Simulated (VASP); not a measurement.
# Te2Mo (P4/mmm) in VASP: notebook

The runs below take Te2Mo through relaxation of cell and atoms, single point, with PBE.

Program: VASP 6.6.1. These are calculated values, not measurements. Logs are shortened: lines on timing, memory, paths and dates and some standing lists are left out, and cuts for length are marked.

**1. The cell of the first run**

The structure is tetragonal, space group P4/mmm (No. 123). The conventional cell has a = 5.953 Å, b = 5.953 Å, c = 5.669 Å, α = 90.00°, β = 90.00°, γ = 90.00°. Within 3.1 Å of Te (site symmetry m2m) lie 3 Te at 2.36 to 2.54 Å. Within 3.3 Å of Mo (site symmetry 4mm) lie 2 Mo at 2.42 to 3.25 Å.

The cell was generated, and may not be a known phase.

**2. Relaxation of cell and atoms, PBE**

The input, INCAR:

```
SYSTEM = Te2Mo
  PREC = Accurate
  ENCUT = 600
  EDIFF = 1E-6
  ISMEAR = 0
  SIGMA = 0.1
  LREAL = .FALSE.
  LASPH = .TRUE.
  NELM = 80
  ALGO = Normal
  ISIF = 3
  LWAVE = .FALSE.
  LCHARG = .FALSE.
  GGA = PE
  IBRION = 2
  NSW = 90
  EDIFFG = -0.04
```

The input, KPOINTS:

```
regular mesh
0
G
  4 4 4
  0 0 0
```

The input, POSCAR:

```
Te2Mo
1.0
    5.9531711000      0.0000000000      0.0000000000
    0.0000000000      5.9531711000      0.0000000000
    0.0000000000      0.0000000000      5.6690731200
Te Mo
4 2
Direct
    0.3018406400      0.0000000000      0.0000000000
    0.6981593600      0.0000000000      0.0000000000
    0.0000000000      0.6981593600      0.0000000000
    0.0000000000      0.3018406400      0.0000000000
    0.5000000000      0.5000000000      0.2863953300
    0.5000000000      0.5000000000      0.7136046700
```

Potentials or basis: VASP PAW PBE potentials, release 64 (Te, Mo_sv).

Started as:

```bash
$ cat potpaw_PBE.64/Te/POTCAR potpaw_PBE.64/Mo_sv/POTCAR > POTCAR
$ mpirun -np 1 vasp_std > vasp.out
```

OUTCAR:

```text
SYSTEM = Te2Mo
   PREC = Accurate
   ENCUT = 600
   EDIFF = 1E-6
   ISMEAR = 0
   LREAL = .FALSE.
   LASPH = .TRUE.
   NELM = 80
   ISIF = 3
   GGA = PE
   IBRION = 2
   NSW = 90
   EDIFFG = -0.04

 ion  position               nearest neighbor table
   1  0.302  0.000  0.000-   2 2.36   3 2.54   4 2.54   2 3.59
   2  0.698  0.000  0.000-   1 2.36   3 2.54   4 2.54   1 3.59
   3  0.000  0.698  0.000-   4 2.36   2 2.54   1 2.54   4 3.59
   4  0.000  0.302  0.000-   3 2.36   2 2.54   1 2.54   3 3.59
   5  0.500  0.500  0.286-   6 2.42   6 3.25
   6  0.500  0.500  0.714-   5 2.42   5 3.25

  LATTYP: Found a simple tetragonal cell.
 ALAT       =     5.9531711000
 C/A-ratio  =     0.9522778742

  Lattice vectors:

 A1 = (   5.9531711000,   0.0000000000,   0.0000000000)
 A2 = (   0.0000000000,   5.9531711000,   0.0000000000)
 A3 = (   0.0000000000,   0.0000000000,   5.6690731200)

Analysis of symmetry for initial positions (statically):
=====================================================================
 Subroutine PRICEL returns:
 Original cell was already a primitive cell.

 Routine SETGRP: Setting up the symmetry group for a
 simple tetragonal supercell.

 Subroutine GETGRP returns: Found 16 space group operations
 (whereof 16 operations were pure point group operations)
 out of a pool of 16 trial point group operations.

The static configuration has the point symmetry D_4h.

Analysis of symmetry for dynamics (positions and initial velocities):
=====================================================================
 Subroutine PRICEL returns:
 Original cell was already a primitive cell.

 Routine SETGRP: Setting up the symmetry group for a
 simple tetragonal supercell.

 Subroutine GETGRP returns: Found 16 space group operations
 (whereof 16 operations were pure point group operations)
 out of a pool of 16 trial point group operations.

The dynamic configuration has the point symmetry D_4h.

 Subroutine INISYM returns: Found 16 space group operations
 (whereof 16 operations are pure point group operations),
 and found     1 'primitive' translations

----------------------------------------------------------------------------------------

                                     Primitive cell

  volume of cell :     200.9133

  direct lattice vectors                    reciprocal lattice vectors
     5.953171100  0.000000000  0.000000000     0.167977702  0.000000000  0.000000000
     0.000000000  5.953171100  0.000000000     0.000000000  0.167977702  0.000000000
     0.000000000  0.000000000  5.669073120     0.000000000  0.000000000  0.176395679

  length of vectors
     5.953171100  5.953171100  5.669073120     0.167977702  0.167977702  0.176395679

  position of ions in fractional coordinates (direct lattice)
     0.301840640  0.000000000  0.000000000
     0.698159360  0.000000000  0.000000000
     0.000000000  0.698159360  0.000000000
     0.000000000  0.301840640  0.000000000
     0.500000000  0.500000000  0.286395330
     0.500000000  0.500000000  0.713604670

  ion indices of the primitive-cell ions
   primitive index   ion index
                 1           1
                 2           2
                 3           3
                 4           4
                 5           5
                 6           6

----------------------------------------------------------------------------------------

 KPOINTS: regular mesh

Automatic generation of k-mesh.
 Grid dimensions read from file:
 generate k-points for:    4    4    4

 Generating k-lattice:

  Cartesian coordinates                     Fractional coordinates (reciprocal lattice)
     0.041994425  0.000000000  0.000000000     0.250000000  0.000000000  0.000000000
     0.000000000  0.041994425  0.000000000     0.000000000  0.250000000  0.000000000
     0.000000000  0.000000000  0.044098920     0.000000000  0.000000000  0.250000000

  Length of vectors
     0.041994425  0.041994425  0.044098920

  Shift w.r.t. Gamma in fractional coordinates (k-lattice)
     0.000000000  0.000000000  0.000000000

 Subroutine IBZKPT returns following result:
 ===========================================

 Found     18 irreducible k-points:

 Following reciprocal coordinates:
            Coordinates               Weight
  0.000000  0.000000  0.000000      1.000000
  0.250000  0.000000  0.000000      4.000000
  0.500000  0.000000  0.000000      2.000000
  0.250000  0.250000  0.000000      4.000000
  0.500000  0.250000  0.000000      4.000000
  0.500000  0.500000  0.000000      1.000000
[... 10 lines left out ...]
  0.500000  0.250000  0.500000      4.000000
  0.500000  0.500000  0.500000      1.000000
   k-points           NKPTS =     18   k-points in BZ     NKDIM =     18   number of bands    NBANDS=     31
   number of dos      NEDOS =    301   number of ions     NIONS =      6
   total plane-waves  NPLWV = 110592
   dimension x,y,z NGX =    48 NGY =   48 NGZ =   48
   dimension x,y,z NGXF=    96 NGYF=   96 NGZF=   96
   ions per type =               4   2
   NGX,Y,Z   is equivalent  to a cutoff of  13.40, 13.40, 14.08 a.u.
   NGXF,Y,Z  is equivalent  to a cutoff of  26.81, 26.81, 28.15 a.u.
 SYSTEM =  Te2Mo
   PREC   = accura    normal or accurate (medium, high low for compatibility)
   ISTART =      0    job   : 0-new  1-cont  2-samecut
   ICHARG =      2    charge: 1-file 2-atom 10-const
   ISPIN  =      1    spin polarized calculation?
   LNONCOLLINEAR =      F non collinear calculations
   LSORBIT =      F    spin-orbit coupling
   LASPH  =      T    aspherical Exc in radial PAW
   ENCUT  =  600.0 eV  44.10 Ry    6.64 a.u.  11.89 11.89 11.32*2*pi/ulx,y,z
   NELM   =     80;   NELMIN=  2; NELMDL= -5     # of ELM steps
   EDIFF  = 0.1E-05   stopping-criterion for ELM
   LREAL  =      F    real-space projection
   EDIFFG = -.4E-01   stopping-criterion for IOM
   NSW    =     90    number of steps for IOM
   IBRION =      2    ionic relax: 0-MD 1-quasi-New 2-CG
   NFREE  =      1    steps in history (QN), initial steepest desc. (CG)
   ISIF   =      3    stress and relaxation
   ISYM   =      2    0-nonsym 1-usesym 2-fastsym
   POTIM  = 0.5000    time-step for ionic-motion
   TEBEG  =    0.0;   TEEND  =   0.0 temperature during run
   PSTRESS=    0.0 pullay stress
   NELECT =      52.0000    total number of electrons
   NUPDOWN=      -1.0000    fix difference up-down
   EMIN   =  10.00;   EMAX   =-10.00  energy-range for DOS
   EFERMI =   0.00;   METHOD = LEGACY
   ISMEAR =     0;   SIGMA  =   0.10  broadening in eV -4-tet -1-fermi 0-gaus
   EFERMI_NEDOS =   21; number of points for ismear=-14 and -15
   IALGO  =     38    algorithm
   IMIX   =      4    mixing-type and parameters
     AMIX     =   0.40;   BMIX     =  1.00
     AMIX_MAG =   1.60;   BMIX_MAG =  1.00
  volume/ion in A,a.u.               =      33.49       225.97
  Fermi-wavevector in a.u.,A,eV,Ry     =   1.043293  1.971538 14.809405  1.088461
  Thomas-Fermi vector in A             =   2.177996
   LORBIT       =      0    0 simple, 1 ext, 2 COOP (PROOUT), +10 PAW based schemes
   GGA     = PE    functional components
   LHFCALC =     F    Hartree Fock is set to
   AEXX    =    0.0000 exact exchange contribution
   IVDW    =     0    specifies the selected vdW correction
   LEPSILON=     F    determine dielectric tensor
   LRPA    =     F    only Hartree local field effects (RPA)
 conjugate gradient relaxation of ions
 non-spin polarized calculation
 Gauss-broadening in eV      SIGMA  =   0.10
  energy-cutoff  :      600.00
  volume of cell :      200.91
 maximum number of plane-waves:      6728
 NGX is ok and might be reduce to    48

--------------------------------------- Ionic step        1  -------------------------------------------

 number of electron      51.9999995 magnetization

 Free energy of the ion-electron system (eV)
  ---------------------------------------------------
  ext. energy  EPLUGINS =         0.00000000
  ---------------------------------------------------
  free energy    TOTEN  =       -17.96592633 eV

  energy without entropy =      -17.93291577  energy(sigma->0) =      -17.94942105

 E-fermi :   5.6642     XC(G=0):  -8.7312

 val. band max:        5.6425123549   @ k =   0.2500   0.2500   0.0000
 cond. band min:       5.6802865422   @ k =   0.2500   0.0000   0.2500
 fundamental gap:      0.0377741874
 Fermi energy:         5.6641996146

 k-point     1 :       0.0000    0.0000    0.0000
  band No.  band energies     occupation
      1     -55.2484      2.00000
      2     -55.0486      2.00000
      3     -29.8095      2.00000
      4     -29.3519      2.00000
      5     -29.3519      2.00000
      6     -29.1908      2.00000
[... 714 lines left out ...]
  FREE ENERGIE OF THE ION-ELECTRON SYSTEM (eV)
  ---------------------------------------------------
  free  energy   TOTEN  =       -26.1729318060 eV

  energy  without entropy=      -26.1473413132  energy(sigma->0) =      -26.16013656

[... ionic steps 4 to 15 ...]

--------------------------------------- Ionic step       16  -------------------------------------------

 number of electron      51.9999984 magnetization

------------------------ aborting loop because EDIFF is reached ----------------------------------------

  FORCE on cell =-STRESS in cart. coord.  units (eV):
  Direction    XX          YY          ZZ          XY          YZ          ZX
  --------------------------------------------------------------------------------------
  -------------------------------------------------------------------------------------
  Total        0.1468611      0.1468611      0.1930574      0.0000000     -0.0000000      0.0000000
  in kB        0.9892925      0.9892925      1.3004822      0.0000000     -0.0000000      0.0000000
  external PRESSURE =       1.0930224 kB  Pullay stress =       0.0000000 kB
[... 65 lines left out ...]
  energy  without entropy=      -26.5999238391  energy(sigma->0) =      -26.61451698

--------------------------------------- Ionic step       18  -------------------------------------------

 number of electron      51.9999984 magnetization

 Free energy of the ion-electron system (eV)
  ---------------------------------------------------
  ext. energy  EPLUGINS =         0.00000000
  ---------------------------------------------------
  free energy    TOTEN  =       -26.62910336 eV

  energy without entropy =      -26.59987648  energy(sigma->0) =      -26.61448992

 E-fermi :   3.7082     XC(G=0):  -8.2063

 val. band max:        3.7037052252   @ k =   0.5000   0.5000   0.2500
 cond. band min:       3.7162704169   @ k =   0.2500   0.0000   0.0000
 fundamental gap:      0.0125651917
 Fermi energy:         3.7082191092

 k-point     1 :       0.0000    0.0000    0.0000
  band No.  band energies     occupation
      1     -58.1236      2.00000
      2     -56.5100      2.00000
      3     -34.5420      2.00000
      4     -31.7600      2.00000
      5     -31.7600      2.00000
      6     -30.7545      2.00000
[... 634 lines left out ...]
  FREE ENERGIE OF THE ION-ELECTRON SYSTEM (eV)
  ---------------------------------------------------
  free  energy   TOTEN  =       -26.6291033607 eV

  energy  without entropy=      -26.5998764827  energy(sigma->0) =      -26.61448992

 reached required accuracy - stopping structural energy minimisation
```

Run time: 15 min. Hardware: 1 thread of Intel Xeon 6975P-C (Granite Rapids), shared host; peak memory 0.41 GiB.

What came out:

```
Free energy                           : -26.6291 eV
Relaxed volume                        : 39.62 Å³/atom
Relaxed cell                          : a = 7.027 Å, b = 7.027 Å, c = 4.814 Å, α = 90.00°, β = 90.00°, γ = 90.00°
Space group after relaxing (to 0.1 Å) : P4/mmm (No. 123)
Pressure after relaxing               : 0.1 GPa
Largest force after relaxing          : 0.034 eV/Å
Band gap on the k mesh                : zero (bands 26 and 27 overlap by 0.63 eV)
```

Forces in eV/Å, atoms in the order of the input:
```
Te  -0.014  0.000  0.000
Te   0.014  0.000  0.000
Te   0.000  0.014  0.000
Te   0.000 -0.014  0.000
Mo   0.000  0.000 -0.034
Mo   0.000  0.000  0.034
```

Final structure:
```
Te Mo
1.0
     7.02688    0.00000    0.00000
     0.00000    7.02688    0.00000
     0.00000    0.00000    4.81431
Te Mo
4 2
Cartesian
  2.0380 0.0000 0.0000
  4.9889 0.0000 0.0000
  7.0269 4.9889 0.0000
  0.0000 2.0380 0.0000
  3.5134 3.5134 1.4433
  3.5134 3.5134 3.3711
```

Caveat: the volume moved by over 15 % at a fixed basis, so the end points are rough; atoms lie so close that the PAW spheres overlap strongly, which falsifies energies and pressures; spin-orbit coupling is left out, which moves the levels of the heavy elements.

**3. Single point, PBE**

This run uses another cell than the first one, of 39.83 Å³/atom.

The input, INCAR:

```
PREC     = Accurate       # precision mode
ENCUT    = 520            # plane-wave cutoff, eV
EDIFF    = 1E-7           # SCF threshold, eV
ISMEAR   = 0              # smearing method
SIGMA    = 0.1            # smearing width, eV
LREAL    = False          # projectors in reciprocal space
LASPH    = True           # aspherical terms in the spheres
NELM     = 60             # most SCF steps
ALGO     = Normal         # electronic algorithm
ISIF     = 2              # what is computed and relaxed
LWAVE    = False          # write WAVECAR
LCHARG   = False          # write CHGCAR
GGA      = PE             # functional
NBANDS   = 35             # bands
```

The input, KPOINTS:

```
Automatic mesh
0
Gamma
  6 6 8
```

The input, POSCAR:

```
Te2Mo
1.0
    7.0420067547      0.0000000000      0.0000000000
    0.0000000000      7.0420067547      0.0000000000
    0.0000000000      0.0000000000      4.8190800004
Te Mo
4 2
Direct
    0.2902861463      0.0000000000      0.0000000000
    0.7097138537      0.0000000000      0.0000000000
    0.0000000000      0.7097138537      0.0000000000
    0.0000000000      0.2902861463      0.0000000000
    0.5000000000      0.5000000000      0.3018607658
    0.5000000000      0.5000000000      0.6981392342
```

Potentials or basis: VASP PAW PBE potentials, release 64 (Te, Mo_sv).

Started as:

```bash
$ cat potpaw_PBE.64/Te/POTCAR potpaw_PBE.64/Mo_sv/POTCAR > POTCAR
$ mpirun -np 1 vasp_std > vasp.out
```

It took 4.6 min on 1 thread of Intel Xeon 6975P-C (Granite Rapids), shared host; peak memory 0.54 GiB.

Results (log left out):

```yaml
Free_energy: -26.6249 eV
Pressure: 0.4 GPa
Largest_force: 1.016 eV/Å
Band_gap_on_the_k_mesh: zero (bands 26 and 27 overlap by 0.84 eV)
```

Forces in eV/Å, atoms in the order of the input:
```
Te   0.019  0.000  0.000
Te  -0.019  0.000  0.000
Te   0.000 -0.019  0.000
Te   0.000  0.019  0.000
Mo   0.000  0.000 -1.016
Mo   0.000  0.000  1.016
```

Stress tensor (GPa, compression positive):
```
-0.03  0.00  0.00
 0.00 -0.03  0.00
 0.00  0.00  1.25
```

Levels at points of the mesh, in eV from the Fermi level:
```
           k point  band 22  band 23  band 24  band 25  band 26  band 27  band 28  band 29  band 30  band 31
(0.00, 0.00, 0.00)    -1.23    -0.89    -0.62    -0.45    -0.45     0.26     0.97     0.97     1.25     1.44
(0.50, 0.00, 0.00)    -1.62    -1.11    -0.82    -0.49     0.30     0.85     0.98     1.30     1.37     2.14
(0.50, 0.50, 0.00)    -1.57    -1.57    -0.92    -0.62     0.05     0.05     0.79     1.06     1.27     1.36
(0.00, 0.00, 0.50)    -1.28    -1.28    -0.98    -0.42     0.02     0.03     0.64     0.64     1.08     1.12
(0.50, 0.00, 0.50)    -1.55    -1.21    -0.84    -0.56    -0.50     0.69     0.69     0.83     0.94     1.55
(0.50, 0.50, 0.50)    -1.81    -0.95    -0.77    -0.45    -0.17    -0.17     0.41     0.68     0.95     1.17
```

Caveat: atoms lie so close that the PAW spheres overlap strongly, which falsifies energies and pressures; spin-orbit coupling is left out, which moves the levels of the heavy elements; forces of over 1 eV/Å act on the atoms, so gaps and moduli don't describe the material at rest.
